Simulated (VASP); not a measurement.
# Hf2SnTe2 (P4/mbm) in VASP: relaxation of cell and atoms with PBE

Aim: the relaxation of cell and atoms of Hf2SnTe2 with PBE.

Everything below comes from runs of VASP 6.6.1. Logs are shortened: lines on timing, memory, paths and dates and some standing lists are left out, and cuts for length are marked.

## 1. The cell of the first run

Symmetry: P4/mbm, No. 127, tetragonal system. Conventional cell: a = 8.276 Å, b = 8.276 Å, c = 3.571 Å, α = 90.00°, β = 90.00°, γ = 90.00°. Within 4.0 Å of Hf (site symmetry m2m) lie 6 Te at 3.00 to 3.02 Å and 3 Hf at 3.55 to 3.57 Å and 4 Sn at 3.62 Å. Sn (site symmetry 4/m) has 4 Te at 3.20 Å and 2 Sn at 3.57 Å and 8 Hf at 3.62 Å within 4.2 Å. Within 4.0 Å of Te (site symmetry m2m) lie 6 Hf at 3.00 to 3.02 Å and 2 Sn at 3.20 Å and 3 Te at 3.28 to 3.57 Å.

The cell was generated, and may not be a known phase.

## 2. Relaxation of cell and atoms, PBE

Contents of INCAR:

```
PREC     = Accurate       # precision mode
ENCUT    = 500            # plane-wave cutoff, eV
EDIFF    = 1E-7           # SCF threshold, eV
ISMEAR   = 0              # smearing method
SIGMA    = 0.1            # smearing width, eV
LREAL    = F              # projectors in reciprocal space
LASPH    = T              # aspherical terms in the spheres
NELM     = 120            # most SCF steps
ALGO     = Normal         # electronic algorithm
ISIF     = 3              # what is computed and relaxed
LWAVE    = F              # write WAVECAR
LCHARG   = F              # write CHGCAR
GGA      = PE             # functional
IBRION   = 2              # ionic algorithm
NSW      = 90             # ionic steps
EDIFFG   = -0.04          # ionic threshold
GGA_COMPAT= F            
NELMIN   = 4
```

Contents of KPOINTS:

```
Automatic mesh
0
Gamma
  2 2 6
```

Contents of POSCAR:

```
Hf2SnTe2
1.0
    8.2757908077      0.0000000000      0.0000000000
    0.0000000000      8.2757908077      0.0000000000
    0.0000000000      0.0000000000      3.5711107205
Hf Sn Te
4 2 4
Direct
    0.3485490091      0.8485490091      0.5000000000
    0.8485490091      0.6514509909      0.5000000000
    0.1514509909      0.3485490091      0.5000000000
    0.6514509909      0.1514509909      0.5000000000
    0.0000000000      0.0000000000      0.0000000000
    0.5000000000      0.5000000000      0.0000000000
    0.3598599693      0.1401400307      0.0000000000
    0.8598599693      0.3598599693      0.0000000000
    0.1401400307      0.6401400307      0.0000000000
    0.6401400307      0.8598599693      0.0000000000
```

Potentials or basis: VASP PAW PBE potentials, release 64 (Hf_pv, Sn_d, Te).

Started as:

```console
cat potpaw_PBE.64/Hf_pv/POTCAR potpaw_PBE.64/Sn_d/POTCAR potpaw_PBE.64/Te/POTCAR > POTCAR
mpirun -np 1 vasp_std > vasp.out
```

OUTCAR:

```text
PREC = Accurate
   ENCUT = 500
   EDIFF = 1E-7
   ISMEAR = 0
   LREAL = F
   LASPH = T
   NELM = 120
   ISIF = 3
   GGA = PE
   IBRION = 2
   NSW = 90
   EDIFFG = -0.04
   NELMIN = 4

 ion  position               nearest neighbor table
   1  0.349  0.849  0.500-   7 3.00  10 3.00   7 3.00  10 3.00   9 3.02   9 3.02   4 3.55   6 3.62
                             6 3.62   5 3.62   5 3.62
   2  0.849  0.651  0.500-   8 3.00   9 3.00   8 3.00   9 3.00  10 3.02  10 3.02   3 3.55   6 3.62
                             6 3.62   5 3.62   5 3.62
   3  0.151  0.349  0.500-   8 3.00   9 3.00   8 3.00   9 3.00   7 3.02   7 3.02   2 3.55   6 3.62
                             6 3.62   5 3.62   5 3.62
   4  0.651  0.151  0.500-   7 3.00  10 3.00   7 3.00  10 3.00   8 3.02   8 3.02   1 3.55   6 3.62
                             6 3.62   5 3.62   5 3.62
   5  0.000  0.000  0.000-   7 3.20   8 3.20   9 3.20  10 3.20   1 3.62   2 3.62   3 3.62   4 3.62
                             1 3.62   2 3.62   3 3.62   4 3.62
   6  0.500  0.500  0.000-   7 3.20   8 3.20   9 3.20  10 3.20   1 3.62   2 3.62   3 3.62   4 3.62
                             1 3.62   2 3.62   3 3.62   4 3.62
   7  0.360  0.140  0.000-   1 3.00   4 3.00   1 3.00   4 3.00   3 3.02   3 3.02   6 3.20   5 3.20
                            10 3.28
   8  0.860  0.360  0.000-   2 3.00   3 3.00   2 3.00   3 3.00   4 3.02   4 3.02   6 3.20   5 3.20
                             9 3.28
   9  0.140  0.640  0.000-   2 3.00   3 3.00   2 3.00   3 3.00   1 3.02   1 3.02   6 3.20   5 3.20
                             8 3.28
  10  0.640  0.860  0.000-   1 3.00   4 3.00   1 3.00   4 3.00   2 3.02   2 3.02   6 3.20   5 3.20
                             7 3.28

  LATTYP: Found a simple tetragonal cell.
 ALAT       =     8.2757908077
 C/A-ratio  =     0.4315129277

  Lattice vectors:

 A1 = (   8.2757908077,   0.0000000000,   0.0000000000)
 A2 = (   0.0000000000,   8.2757908077,   0.0000000000)
 A3 = (   0.0000000000,   0.0000000000,   3.5711107205)

Analysis of symmetry for initial positions (statically):
=====================================================================
 Subroutine PRICEL returns:
 Original cell was already a primitive cell.

 Routine SETGRP: Setting up the symmetry group for a
 simple tetragonal supercell.

 Subroutine GETGRP returns: Found 16 space group operations
 (whereof  8 operations were pure point group operations)
 out of a pool of 16 trial point group operations.

The static configuration has the point symmetry C_4h.
 The point group associated with its full space group is D_4h.

Analysis of symmetry for dynamics (positions and initial velocities):
=====================================================================
 Subroutine PRICEL returns:
 Original cell was already a primitive cell.

 Routine SETGRP: Setting up the symmetry group for a
 simple tetragonal supercell.

 Subroutine GETGRP returns: Found 16 space group operations
 (whereof  8 operations were pure point group operations)
 out of a pool of 16 trial point group operations.

The dynamic configuration has the point symmetry C_4h.
 The point group associated with its full space group is D_4h.

 Subroutine INISYM returns: Found 16 space group operations
 (whereof  8 operations are pure point group operations),
 and found     1 'primitive' translations

----------------------------------------------------------------------------------------

                                     Primitive cell

  volume of cell :     244.5808

  direct lattice vectors                    reciprocal lattice vectors
     8.275790808  0.000000000  0.000000000     0.120834374  0.000000000  0.000000000
     0.000000000  8.275790808  0.000000000     0.000000000  0.120834374  0.000000000
     0.000000000  0.000000000  3.571110721     0.000000000  0.000000000  0.280024922

  length of vectors
     8.275790808  8.275790808  3.571110721     0.120834374  0.120834374  0.280024922

  position of ions in fractional coordinates (direct lattice)
     0.348549009  0.848549009  0.500000000
     0.848549009  0.651450991  0.500000000
     0.151450991  0.348549009  0.500000000
     0.651450991  0.151450991  0.500000000
     0.000000000  0.000000000  0.000000000
     0.500000000  0.500000000  0.000000000
     0.359859969  0.140140031  0.000000000
     0.859859969  0.359859969  0.000000000
     0.140140031  0.640140031  0.000000000
     0.640140031  0.859859969  0.000000000

  ion indices of the primitive-cell ions
   primitive index   ion index
                 1           1
                 2           2
                 3           3
                 4           4
                 5           5
                 6           6
                 7           7
                 8           8
                 9           9
                10          10

----------------------------------------------------------------------------------------

 KPOINTS: Automatic mesh

Automatic generation of k-mesh.
 Grid dimensions read from file:
 generate k-points for:    2    2    6

 Generating k-lattice:

  Cartesian coordinates                     Fractional coordinates (reciprocal lattice)
     0.060417187  0.000000000  0.000000000     0.500000000  0.000000000  0.000000000
     0.000000000  0.060417187  0.000000000     0.000000000  0.500000000  0.000000000
     0.000000000  0.000000000  0.046670820     0.000000000  0.000000000  0.166666667

  Length of vectors
     0.060417187  0.060417187  0.046670820

  Shift w.r.t. Gamma in fractional coordinates (k-lattice)
     0.000000000  0.000000000  0.000000000

 Subroutine IBZKPT returns following result:
 ===========================================

 Found     12 irreducible k-points:

 Following reciprocal coordinates:
            Coordinates               Weight
  0.000000  0.000000  0.000000      1.000000
  0.500000  0.000000  0.000000      2.000000
  0.500000  0.500000  0.000000      1.000000
  0.000000  0.000000  0.166667      2.000000
  0.500000  0.000000  0.166667      4.000000
  0.500000  0.500000  0.166667      2.000000
  0.000000  0.000000  0.333333      2.000000
  0.500000  0.000000  0.333333      4.000000
  0.500000  0.500000  0.333333      2.000000
  0.000000  0.000000  0.500000      1.000000
  0.500000  0.000000  0.500000      2.000000
  0.500000  0.500000  0.500000      1.000000
   k-points           NKPTS =     12   k-points in BZ     NKDIM =     12   number of bands    NBANDS=     55
   number of dos      NEDOS =    301   number of ions     NIONS =     10
   total plane-waves  NPLWV = 100800
   dimension x,y,z NGX =    60 NGY =   60 NGZ =   28
   dimension x,y,z NGXF=   120 NGYF=  120 NGZF=   56
   ions per type =               4   2   4
   NGX,Y,Z   is equivalent  to a cutoff of  12.05, 12.05, 13.03 a.u.
   NGXF,Y,Z  is equivalent  to a cutoff of  24.11, 24.11, 26.07 a.u.
 SYSTEM =  unknown system
   PREC   = accura    normal or accurate (medium, high low for compatibility)
   ISTART =      0    job   : 0-new  1-cont  2-samecut
   ICHARG =      2    charge: 1-file 2-atom 10-const
   ISPIN  =      1    spin polarized calculation?
   LNONCOLLINEAR =      F non collinear calculations
   LSORBIT =      F    spin-orbit coupling
   LASPH  =      T    aspherical Exc in radial PAW
   ENCUT  =  500.0 eV  36.75 Ry    6.06 a.u.  15.09 15.09  6.51*2*pi/ulx,y,z
   NELM   =    120;   NELMIN=  4; NELMDL= -5     # of ELM steps
   EDIFF  = 0.1E-06   stopping-criterion for ELM
   LREAL  =      F    real-space projection
   EDIFFG = -.4E-01   stopping-criterion for IOM
   NSW    =     90    number of steps for IOM
   IBRION =      2    ionic relax: 0-MD 1-quasi-New 2-CG
   NFREE  =      1    steps in history (QN), initial steepest desc. (CG)
   ISIF   =      3    stress and relaxation
   ISYM   =      2    0-nonsym 1-usesym 2-fastsym
   POTIM  = 0.5000    time-step for ionic-motion
   TEBEG  =    0.0;   TEEND  =   0.0 temperature during run
   PSTRESS=    0.0 pullay stress
   NELECT =      92.0000    total number of electrons
   NUPDOWN=      -1.0000    fix difference up-down
   EMIN   =  10.00;   EMAX   =-10.00  energy-range for DOS
   EFERMI =   0.00;   METHOD = LEGACY
   ISMEAR =     0;   SIGMA  =   0.10  broadening in eV -4-tet -1-fermi 0-gaus
   EFERMI_NEDOS =   21; number of points for ismear=-14 and -15
   IALGO  =     38    algorithm
   IMIX   =      4    mixing-type and parameters
     AMIX     =   0.40;   BMIX     =  1.00
     AMIX_MAG =   1.60;   BMIX_MAG =  1.00
  volume/ion in A,a.u.               =      24.46       165.05
  Fermi-wavevector in a.u.,A,eV,Ry     =   1.181762  2.233206 19.001370  1.396561
  Thomas-Fermi vector in A             =   2.318029
   LORBIT       =      0    0 simple, 1 ext, 2 COOP (PROOUT), +10 PAW based schemes
   GGA     = PE    functional components
   LHFCALC =     F    Hartree Fock is set to
   AEXX    =    0.0000 exact exchange contribution
   IVDW    =     0    specifies the selected vdW correction
   LEPSILON=     F    determine dielectric tensor
   LRPA    =     F    only Hartree local field effects (RPA)
 conjugate gradient relaxation of ions
 non-spin polarized calculation
 Gauss-broadening in eV      SIGMA  =   0.10
  energy-cutoff  :      500.00
  volume of cell :      244.58
 maximum number of plane-waves:      6230
   NGX = 31   NGY = 31   NGZ = 13

--------------------------------------- Ionic step        1  -------------------------------------------

 number of electron      91.9999997 magnetization

 Free energy of the ion-electron system (eV)
  ---------------------------------------------------
  ext. energy  EPLUGINS =         0.00000000
  ---------------------------------------------------
  free energy    TOTEN  =       -61.41661077 eV

  energy without entropy =      -61.35302184  energy(sigma->0) =      -61.38481631

------------------------ aborting loop because EDIFF is reached ----------------------------------------

  FORCE on cell =-STRESS in cart. coord.  units (eV):
  Direction    XX          YY          ZZ          XY          YZ          ZX
  --------------------------------------------------------------------------------------
  -------------------------------------------------------------------------------------
  Total        1.4695497      1.4695497     -4.8084609      0.0000000      0.0000000      0.0000000
  in kB        9.6265916      9.6265916    -31.4988246      0.0000000      0.0000000      0.0000000
  external PRESSURE =      -4.0818805 kB  Pullay stress =       0.0000000 kB
[... 113 lines left out ...]
  FREE ENERGIE OF THE ION-ELECTRON SYSTEM (eV)
  ---------------------------------------------------
  free  energy   TOTEN  =       -61.5493752882 eV

  energy  without entropy=      -61.5203309583  energy(sigma->0) =      -61.53485312

[... ionic steps 4 to 7 ...]

--------------------------------------- Ionic step        8  -------------------------------------------

 number of electron      91.9999985 magnetization

------------------------ aborting loop because EDIFF is reached ----------------------------------------
[... 83 lines left out ...]
--------------------------------------- Ionic step       10  -------------------------------------------

 number of electron      91.9999990 magnetization

 Free energy of the ion-electron system (eV)
  ---------------------------------------------------
  ext. energy  EPLUGINS =         0.00000000
  ---------------------------------------------------
  free energy    TOTEN  =       -61.56734729 eV

  energy without entropy =      -61.54273548  energy(sigma->0) =      -61.55504138

 E-fermi :   8.1308     XC(G=0): -10.7951

 val. band max:        8.0771810136   @ k =   0.5000   0.5000   0.1667
 cond. band min:       8.2359134399   @ k =   0.5000   0.0000   0.1667
 fundamental gap:      0.1587324263
 Fermi energy:         8.1307919514

 k-point     1 :       0.0000    0.0000    0.0000
  band No.  band energies     occupation
      1     -23.5022      2.00000
      2     -23.5015      2.00000
      3     -23.5015      2.00000
      4     -23.4964      2.00000
      5     -23.4881      2.00000
      6     -23.4871      2.00000
[... 722 lines left out ...]
  FREE ENERGIE OF THE ION-ELECTRON SYSTEM (eV)
  ---------------------------------------------------
  free  energy   TOTEN  =       -61.5673472870 eV

  energy  without entropy=      -61.5427354820  energy(sigma->0) =      -61.55504138

 reached required accuracy - stopping structural energy minimisation
```

Wall time 32 min (1 thread of Oxide Virtual Turin-like, shared host); peak memory 0.37 GiB.

Results:

```yaml
Free_energy: -61.5673 eV
Relaxed_volume: 24.35 Å³/atom
Relaxed_cell: a = 8.411 Å, b = 8.411 Å, c = 3.442 Å, α = 90.00°, β = 90.00°, γ = 90.00°
Space_group_after_relaxing_to_0.1_Å: P4/mbm (No. 127)
Energy_gained_by_relaxing: 15.1 meV/atom
Ionic_steps: 10
Pressure_after_relaxing: 0.0 GPa
Largest_force_after_relaxing: 0.016 eV/Å
Band_gap_on_the_k_mesh: zero (bands 46 and 47 overlap by 0.90 eV)
```

Forces on the atoms (eV/Å):
```
Hf  -0.011 -0.011  0.000
Hf  -0.011  0.011  0.000
Hf   0.011 -0.011  0.000
Hf   0.011  0.011  0.000
Sn   0.000  0.000  0.000
Sn   0.000  0.000  0.000
Te  -0.009  0.009  0.000
Te  -0.009 -0.009  0.000
Te   0.009  0.009  0.000
Te   0.009 -0.009  0.000
```

Step by step:
```
step  energy change (eV)  largest force (eV/Å)  pressure (GPa)  volume (Å³)
   1              0.0000                0.0010           -0.41       244.58
   2             -0.1105                0.0951            0.38       242.31
   3             -0.1328                0.1246            0.98       240.92
   4             -0.1344                0.1232           -0.73       245.93
   5             -0.1431                0.1241            0.07       243.52
   6             -0.1470                0.0680           -0.12       243.98
   7             -0.1474                0.0605           -0.21       244.19
   8             -0.1495                0.0601            0.11       243.26
   9             -0.1495                0.0600            0.16       243.13
  10             -0.1507                0.0158            0.00       243.52
```

Final structure:
```
CELL_PARAMETERS angstrom
8.41111 0.00000 0.00000
0.00000 8.41111 0.00000
0.00000 0.00000 3.44213
ATOMIC_POSITIONS crystal
Hf 0.34690 0.84689 0.50000
Hf 0.84689 0.65311 0.50000
Hf 0.15311 0.34690 0.50000
Hf 0.65311 0.15311 0.50000
Sn 0.00000 0.00000 0.00000
Sn 0.50000 0.50000 0.00000
Te 0.36173 0.13827 0.00000
Te 0.86173 0.36173 0.00000
Te 0.13827 0.63827 0.00000
Te 0.63827 0.86173 0.00000
```

Levels at points of the mesh, in eV from the Fermi level:
```
           k point  band 43  band 44  band 45  band 46  band 47  band 48  band 49  band 50
(0.00, 0.00, 0.00)    -1.08    -1.02    -1.02    -0.94     0.56     0.86     1.14     1.17
(0.50, 0.00, 0.00)    -0.94    -0.94    -0.52    -0.52     0.20     0.20     1.02     1.02
(0.50, 0.50, 0.00)    -0.71    -0.71    -0.30    -0.30    -0.16    -0.16     1.01     1.01
(0.00, 0.00, 0.50)    -1.66    -0.77    -0.77    -0.62    -0.62     0.20     0.51     0.51
(0.50, 0.00, 0.50)    -0.91    -0.91    -0.24    -0.24    -0.13    -0.13     0.93     0.93
(0.50, 0.50, 0.50)    -0.45    -0.45     0.28     0.28     0.94     0.94     1.23     1.23
```

Caveat: the k points lie up to 0.37 Å⁻¹ apart in the final cell, too coarse for converged energies and pressures of a metal; spin-orbit coupling is left out, which moves the levels of the heavy elements.

The gap in the log of VASP goes by the Fermi energy; the results here count the filled bands.